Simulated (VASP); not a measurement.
# MgCuC4N4 (P-43m) in VASP: further runs

Runs on MgCuC4N4. Level: PBE. Tasks: single point.

Program: VASP 6.6.1. These are calculated values, not measurements. Logs are shortened: lines on timing, memory, paths and dates and some standing lists are left out, and cuts for length are marked.

### 1 The cell of the first run

It takes space group P-43m (No. 215, cubic). The conventional cell has a = 5.955 Å, b = 5.955 Å, c = 5.955 Å, α = 90.00°, β = 90.00°, γ = 90.00°. Mg (site symmetry -43m) has 4 C at 1.98 Å within 2.6 Å. Cu (site symmetry -43m) has 4 N at 2.01 Å within 2.7 Å. C (site symmetry 3m) has 1 N at 1.17 Å within 1.6 Å. Within 1.6 Å of N (site symmetry 3m) lie 1 C at 1.17 Å.

### 2 Single point, PBE, collinear spin

INCAR

```
SYSTEM = MgCuC4N4
ALGO     = Normal         ! electronic algorithm
EDIFF    = 1E-6           ! SCF threshold, eV
ENCUT    = 520            ! plane-wave cutoff, eV
GGA      = PE             ! functional
ISIF     = 2              ! what is computed and relaxed
ISMEAR   = 0              ! smearing method
ISPIN    = 2              ! spin polarisation
LASPH    = .True.         ! aspherical terms in the spheres
LCHARG   = .False.        ! write CHGCAR
LMAXMIX  = 4              ! l up to which the mixer works
LORBIT   = 11             ! projections on sites
LREAL    = .False.        ! projectors in reciprocal space
LWAVE    = .False.        ! write WAVECAR
MAGMOM   = 0 1 0 0 0 0 0 0 0 0 ! initial moments
NBANDS   = 40             ! bands
NELM     = 150            ! most SCF steps
PREC     = Accurate       ! precision mode
SIGMA    = 0.1            ! smearing width, eV
```

KPOINTS

```
k-points
0
Gamma
  4 4 4
  0 0 0
```

POSCAR

```
MgCuC4N4
1.0
    5.9553680300      0.0000000000      0.0000000000
    0.0000000000      5.9553680300      0.0000000000
    0.0000000000      0.0000000000      5.9553680300
Mg Cu C N
1 1 4 4
Direct
    0.0000000000      0.0000000000      0.0000000000
    0.5000000000      0.5000000000      0.5000000000
    0.1919534700      0.1919534700      0.1919534700
    0.1919534700      0.8080465300      0.8080465300
    0.8080465300      0.1919534700      0.8080465300
    0.8080465300      0.8080465300      0.1919534700
    0.3053805100      0.3053805100      0.3053805100
    0.3053805100      0.6946194900      0.6946194900
    0.6946194900      0.3053805100      0.6946194900
    0.6946194900      0.6946194900      0.3053805100
```

Potentials or basis: VASP PAW PBE potentials, release 64 (Mg, Cu, C, N).

Started as:

```bash
$ cat potpaw_PBE.64/Mg/POTCAR potpaw_PBE.64/Cu/POTCAR potpaw_PBE.64/C/POTCAR potpaw_PBE.64/N/POTCAR > POTCAR
$ mpirun -np 1 vasp_std > vasp.out
```

OUTCAR:

```text
SYSTEM = MgCuC4N4
   EDIFF = 1E-6
   ENCUT = 520
   GGA = PE
   ISIF = 2
   ISMEAR = 0
   ISPIN = 2
   LASPH = .True.
   LORBIT = 11
   LREAL = .False.
   NELM = 150
   PREC = Accurate

 ion  position               nearest neighbor table
   1  0.000  0.000  0.000-   3 1.98   4 1.98   5 1.98   6 1.98
   2  0.500  0.500  0.500-   7 2.01   8 2.01   9 2.01  10 2.01
   3  0.192  0.192  0.192-   7 1.17   1 1.98
   4  0.192  0.808  0.808-   8 1.17   1 1.98
   5  0.808  0.192  0.808-   9 1.17   1 1.98
   6  0.808  0.808  0.192-  10 1.17   1 1.98
   7  0.305  0.305  0.305-   3 1.17   2 2.01
   8  0.305  0.695  0.695-   4 1.17   2 2.01
   9  0.695  0.305  0.695-   5 1.17   2 2.01
  10  0.695  0.695  0.305-   6 1.17   2 2.01

  LATTYP: Found a simple cubic cell.
 ALAT       =     5.9553680300

  Lattice vectors:

 A1 = (   5.9553680300,   0.0000000000,   0.0000000000)
 A2 = (   0.0000000000,   5.9553680300,   0.0000000000)
 A3 = (   0.0000000000,   0.0000000000,   5.9553680300)

Analysis of symmetry for initial positions (statically):
=====================================================================
 Subroutine PRICEL returns:
 Original cell was already a primitive cell.

 Routine SETGRP: Setting up the symmetry group for a
 simple cubic supercell.

 Subroutine GETGRP returns: Found 24 space group operations
 (whereof 24 operations were pure point group operations)
 out of a pool of 48 trial point group operations.

The static configuration has the point symmetry T_d .

Analysis of symmetry for dynamics (positions and initial velocities):
=====================================================================
 Subroutine PRICEL returns:
 Original cell was already a primitive cell.

 Routine SETGRP: Setting up the symmetry group for a
 simple cubic supercell.

 Subroutine GETGRP returns: Found 24 space group operations
 (whereof 24 operations were pure point group operations)
 out of a pool of 48 trial point group operations.

The dynamic configuration has the point symmetry T_d .

Analysis of structural, dynamic, and magnetic symmetry:
=====================================================================
 Subroutine PRICEL returns:
 Original cell was already a primitive cell.

 Routine SETGRP: Setting up the symmetry group for a
 simple cubic supercell.

 Subroutine GETGRP returns: Found 24 space group operations
 (whereof 24 operations were pure point group operations)
 out of a pool of 48 trial point group operations.

The overall configuration has the point symmetry T_d .

 Subroutine INISYM returns: Found 24 space group operations
 (whereof 24 operations are pure point group operations),
 and found     1 'primitive' translations

----------------------------------------------------------------------------------------

                                     Primitive cell

  volume of cell :     211.2155

  direct lattice vectors                    reciprocal lattice vectors
     5.955368030  0.000000000  0.000000000     0.167915735  0.000000000  0.000000000
     0.000000000  5.955368030  0.000000000     0.000000000  0.167915735  0.000000000
     0.000000000  0.000000000  5.955368030     0.000000000  0.000000000  0.167915735

  length of vectors
     5.955368030  5.955368030  5.955368030     0.167915735  0.167915735  0.167915735

  position of ions in fractional coordinates (direct lattice)
     0.000000000  0.000000000  0.000000000
     0.500000000  0.500000000  0.500000000
     0.191953470  0.191953470  0.191953470
     0.191953470  0.808046530  0.808046530
     0.808046530  0.191953470  0.808046530
     0.808046530  0.808046530  0.191953470
     0.305380510  0.305380510  0.305380510
     0.305380510  0.694619490  0.694619490
     0.694619490  0.305380510  0.694619490
     0.694619490  0.694619490  0.305380510

  ion indices of the primitive-cell ions
   primitive index   ion index
                 1           1
                 2           2
                 3           3
                 4           4
                 5           5
                 6           6
[... 51 lines left out ...]
 SYSTEM =  MgCuC4N4
   PREC   = accura    normal or accurate (medium, high low for compatibility)
   ISTART =      0    job   : 0-new  1-cont  2-samecut
   ICHARG =      2    charge: 1-file 2-atom 10-const
   ISPIN  =      2    spin polarized calculation?
   LNONCOLLINEAR =      F non collinear calculations
   LSORBIT =      F    spin-orbit coupling
   LASPH  =      T    aspherical Exc in radial PAW
   ENCUT  =  520.0 eV  38.22 Ry    6.18 a.u.  11.07 11.07 11.07*2*pi/ulx,y,z
   NELM   =    150;   NELMIN=  2; NELMDL= -5     # of ELM steps
   EDIFF  = 0.1E-05   stopping-criterion for ELM
   LREAL  =      F    real-space projection
   EDIFFG = 0.1E-04   stopping-criterion for IOM
   NSW    =      0    number of steps for IOM
   IBRION =     -1    ionic relax: 0-MD 1-quasi-New 2-CG
   NFREE  =      0    steps in history (QN), initial steepest desc. (CG)
   ISIF   =      2    stress and relaxation
   ISYM   =      2    0-nonsym 1-usesym 2-fastsym
   POTIM  = 0.5000    time-step for ionic-motion
   TEBEG  =    0.0;   TEEND  =   0.0 temperature during run
   PSTRESS=    0.0 pullay stress
   NELECT =      49.0000    total number of electrons
   NUPDOWN=      -1.0000    fix difference up-down
   EMIN   =  10.00;   EMAX   =-10.00  energy-range for DOS
   EFERMI =   0.00;   METHOD = LEGACY
   ISMEAR =     0;   SIGMA  =   0.10  broadening in eV -4-tet -1-fermi 0-gaus
   EFERMI_NEDOS =   21; number of points for ismear=-14 and -15
   IALGO  =     38    algorithm
   IMIX   =      4    mixing-type and parameters
     AMIX     =   0.40;   BMIX     =  1.00
     AMIX_MAG =   1.60;   BMIX_MAG =  1.00
  volume/ion in A,a.u.               =      21.12       142.54
  Fermi-wavevector in a.u.,A,eV,Ry     =   1.005923  1.900920 13.767489  1.011882
  Thomas-Fermi vector in A             =   2.138633
   LORBIT       =     11    0 simple, 1 ext, 2 COOP (PROOUT), +10 PAW based schemes
   GGA     = PE    functional components
   LHFCALC =     F    Hartree Fock is set to
   AEXX    =    0.0000 exact exchange contribution
   IVDW    =     0    specifies the selected vdW correction
   LEPSILON=     F    determine dielectric tensor
   LRPA    =     F    only Hartree local field effects (RPA)
 spin polarized calculation
 Gauss-broadening in eV      SIGMA  =   0.10
  energy-cutoff  :      520.00
  volume of cell :      211.22
 maximum number of plane-waves:      5716
 NGX is ok and might be reduce to    48

 number of electron      49.0000021 magnetization      -0.4600618

 number of electron      49.0000019 magnetization       0.9997585

 Free energy of the ion-electron system (eV)
  ---------------------------------------------------
  ext. energy  EPLUGINS =         0.00000000
  ---------------------------------------------------
  free energy    TOTEN  =       -70.83277658 eV

  energy without entropy =      -70.77058642  energy(sigma->0) =      -70.80168150

 E-fermi :  -3.0137     XC(G=0):  -6.8363

 val. band max:       -3.0142857163   @ k =   0.5000   0.2500   0.2500
 cond. band min:      -2.9996339327   @ k =   0.5000   0.2500   0.0000
 fundamental gap:      0.0146517836
 Fermi energy:        -3.0137439504

 spin component 1

 k-point     1 :       0.0000    0.0000    0.0000
  band No.  band energies     occupation
      1     -18.9577      1.00000
      2     -18.8441      1.00000
      3     -18.8441      1.00000
      4     -18.8441      1.00000
      5      -9.3639      1.00000
      6      -8.3283      1.00000
[... 379 lines left out ...]
     35       5.9509      0.00000
     36       5.9509      0.00000
 Fermi energy:        -3.0137439504

 spin component 2

 k-point     1 :       0.0000    0.0000    0.0000
  band No.  band energies     occupation
      1     -18.8882      1.00000
      2     -18.7741      1.00000
      3     -18.7741      1.00000
      4     -18.7741      1.00000
      5      -9.2620      1.00000
      6      -8.1394      1.00000
[... 379 lines left out ...]
     35       5.9950      0.00000
     36       5.9950      0.00000
 [bands above 36 left out]

------------------------ aborting loop because EDIFF is reached ----------------------------------------

  FORCE on cell =-STRESS in cart. coord.  units (eV):
  Direction    XX          YY          ZZ          XY          YZ          ZX
  --------------------------------------------------------------------------------------
  -------------------------------------------------------------------------------------
  Total        4.2756652      4.2756652      4.2756652      0.0000000      0.0000000     -0.0000000
  in kB       32.4330999     32.4330999     32.4330999      0.0000000      0.0000000     -0.0000000
  external PRESSURE =      32.4330999 kB  Pullay stress =       0.0000000 kB

 VOLUME and BASIS-vectors are now :
 -----------------------------------------------------------------------------
  energy-cutoff  :      520.00
  volume of cell :      211.22
      direct lattice vectors                 reciprocal lattice vectors
     5.955368030  0.000000000  0.000000000     0.167915735  0.000000000  0.000000000
     0.000000000  5.955368030  0.000000000     0.000000000  0.167915735  0.000000000
     0.000000000  0.000000000  5.955368030     0.000000000  0.000000000  0.167915735

 POSITION                                       TOTAL-FORCE (eV/Angst)
 -----------------------------------------------------------------------------------
      0.00000      0.00000      0.00000        -0.000000     -0.000000      0.000000
      2.97768      2.97768      2.97768         0.000000     -0.000000      0.000000
      1.14315      1.14315      1.14315         1.299754      1.299754      1.299754
      1.14315      4.81221      4.81221         1.299754     -1.299754     -1.299754
      4.81221      1.14315      4.81221        -1.299754      1.299754     -1.299754
      4.81221      4.81221      1.14315        -1.299754     -1.299754      1.299754
      1.81865      1.81865      1.81865         0.366059      0.366059      0.366059
      1.81865      4.13671      4.13671         0.366059     -0.366059     -0.366059
      4.13671      1.81865      4.13671        -0.366059      0.366059     -0.366059
      4.13671      4.13671      1.81865        -0.366059     -0.366059      0.366059
 -----------------------------------------------------------------------------------
    total drift:                               -0.000000     -0.000000     -0.000000

  FREE ENERGIE OF THE ION-ELECTRON SYSTEM (eV)
  ---------------------------------------------------
  free  energy   TOTEN  =       -70.8327765793 eV

  energy  without entropy=      -70.7705864242  energy(sigma->0) =      -70.80168150

 total charge

# of ion       s       p       d       tot
------------------------------------------
    1        0.211   0.262   0.076   0.550
    2        0.338   0.398   8.993   9.730
    3        0.987   1.626   0.000   2.613
    4        0.987   1.626   0.000   2.613
    5        0.987   1.626   0.000   2.613
    6        0.987   1.626   0.000   2.613
    7        1.303   2.569   0.000   3.872
    8        1.303   2.569   0.000   3.872
    9        1.303   2.569   0.000   3.872
   10        1.303   2.569   0.000   3.872
--------------------------------------------------
tot          9.708  17.444   9.069  36.222

 magnetization (x)

# of ion       s       p       d       tot
------------------------------------------
    1       -0.000   0.003   0.001   0.005
    2        0.000   0.017   0.629   0.646
    3        0.001   0.022   0.000   0.023
    4        0.001   0.022   0.000   0.023
    5        0.001   0.022   0.000   0.023
    6        0.001   0.022   0.000   0.023
    7        0.005   0.039   0.000   0.044
    8        0.005   0.039   0.000   0.044
    9        0.005   0.039   0.000   0.044
   10        0.005   0.039   0.000   0.044
--------------------------------------------------
tot          0.024   0.263   0.631   0.917
```

Wall time 4.6 min (1 thread of Intel Xeon Platinum 8275CL at 3.00GHz (Skylake/Cascade Lake), shared host); peak memory 0.49 GiB.

Results:

| Quantity | Value |
| --- | --- |
| Free energy | -70.8328 eV |
| Pressure | 3.2 GPa |
| Largest force | 2.251 eV/Å |
| Band gap on the k mesh | zero (filled and empty bands overlap) |
| Net moment | 1.00 μB per cell |
| Site moments | Mg +0.01; Cu +0.65; C +0.02; N +0.04 μB |
| Valence electrons inside the program's atomic spheres | Mg 0.55; Cu 9.73; C 2.61; N 3.87 |

Forces in eV/Å, atoms in the order of the input:
```
Mg   0.000  0.000  0.000
Cu   0.000  0.000  0.000
C    1.300  1.300  1.300
C    1.300 -1.300 -1.300
C   -1.300  1.300 -1.300
C   -1.300 -1.300  1.300
N    0.366  0.366  0.366
N    0.366 -0.366 -0.366
N   -0.366  0.366 -0.366
N   -0.366 -0.366  0.366
```

Caveat: the cell stands under pressure; a cell with one magnetic atom can't hold antiferromagnetic order, which such compounds often take; forces of over 1 eV/Å act on the atoms, so gaps and moduli don't describe the material at rest.

### 3 Single point, PBE, collinear spin

This run uses another cell than the first one, of 22.59 Å³/atom.

INCAR

```
PREC = Accurate
ENCUT = 520
EDIFF = 1E-7
ISMEAR = 0
SIGMA = 0.1
LREAL = False
LASPH = True
NELM = 150
ALGO = Normal
ISIF = 2
LWAVE = False
LCHARG = True
ISPIN = 2
MAGMOM = 0 1 0 0 0 0 0 0 0 0
LORBIT = 11
LMAXMIX = 4
GGA = PE
LELF = True
LVHAR = True
NBANDS = 40
```

KPOINTS

```
Automatic mesh
0
Gamma
  4 4 4
```

POSCAR

```
MgCuC4N4
1.0
    6.0905475773      0.0000000000      0.0000000000
    0.0000000000      6.0905475773      0.0000000000
    0.0000000000      0.0000000000      6.0905475773
Mg Cu C N
1 1 4 4
Direct
    0.0000000000      0.0000000000      0.0000000000
    0.5000000000      0.5000000000      0.5000000000
    0.2062693623      0.2062693623      0.2062693623
    0.2062693623      0.7937306377      0.7937306377
    0.7937306377      0.2062693623      0.7937306377
    0.7937306377      0.7937306377      0.2062693623
    0.3168225547      0.3168225547      0.3168225547
    0.3168225547      0.6831774453      0.6831774453
    0.6831774453      0.3168225547      0.6831774453
    0.6831774453      0.6831774453      0.3168225547
```

Potentials or basis: VASP PAW PBE potentials, release 64 (Mg, Cu, C, N).

Started as:

```bash
$ cat potpaw_PBE.64/Mg/POTCAR potpaw_PBE.64/Cu/POTCAR potpaw_PBE.64/C/POTCAR potpaw_PBE.64/N/POTCAR > POTCAR
$ mpirun -np 1 vasp_std > vasp.out
```

Run time: 4.6 min. Hardware: 1 thread of Intel Xeon Platinum 8275CL at 3.00GHz (Skylake/Cascade Lake), shared host; peak memory 0.49 GiB.

It converged, with:

- Free energy: -71.7134 eV
- Pressure: 0.7 GPa
- Largest force: 0.412 eV/Å
- Band gap on the k mesh: zero (filled and empty bands overlap)
- Net moment: 1.00 μB per cell
- Site moments: Mg +0.00; Cu +0.64; C +0.02; N +0.04 μB
- Valence electrons inside the program's atomic spheres: Mg 0.36; Cu 9.88; C 2.58; N 3.89

Forces in eV/Å, atoms in the order of the input:
```
Mg   0.000  0.000  0.000
Cu   0.000  0.000  0.000
C   -0.238 -0.238 -0.238
C   -0.238  0.238  0.238
C    0.238 -0.238  0.238
C    0.238  0.238 -0.238
N    0.211  0.211  0.211
N    0.211 -0.211 -0.211
N   -0.211  0.211 -0.211
N   -0.211 -0.211  0.211
```

Levels at points of the mesh, in eV from the Fermi level:
Spin up:
| k point | band 22 | band 23 | band 24 | band 25 | band 26 | band 27 | band 28 | band 29 |
| --- | --- | --- | --- | --- | --- | --- | --- | --- |
| (0.00, 0.00, 0.00) | -1.38 | -0.66 | -0.66 | -0.66 | 4.97 | 4.97 | 4.97 | 5.51 |
| (0.50, 0.00, 0.00) | -1.24 | -0.71 | -0.52 | -0.52 | 5.17 | 5.17 | 5.19 | 5.42 |
| (0.50, 0.50, 0.00) | -1.15 | -0.76 | -0.52 | -0.52 | 5.27 | 5.33 | 5.36 | 5.36 |
| (0.50, 0.50, 0.50) | -1.19 | -0.70 | -0.70 | -0.70 | 5.27 | 5.27 | 5.27 | 5.71 |
Spin down:
```tsv
k point	band 22	band 23	band 24	band 25	band 26	band 27	band 28	band 29
(0.00, 0.00, 0.00)	-1.10	-0.09	-0.09	-0.09	5.05	5.05	5.05	5.57
(0.50, 0.00, 0.00)	-1.00	-0.10	0.03	0.03	5.23	5.23	5.24	5.49
(0.50, 0.50, 0.00)	-0.91	-0.14	0.03	0.03	5.34	5.38	5.41	5.41
(0.50, 0.50, 0.50)	-0.95	-0.11	-0.11	-0.11	5.34	5.34	5.34	5.77
```

Caveat: a cell with one magnetic atom can't hold antiferromagnetic order, which such compounds often take. With open d or f shells a metallic result of PBE can be an artefact of self-interaction; +U or a hybrid may open a gap.
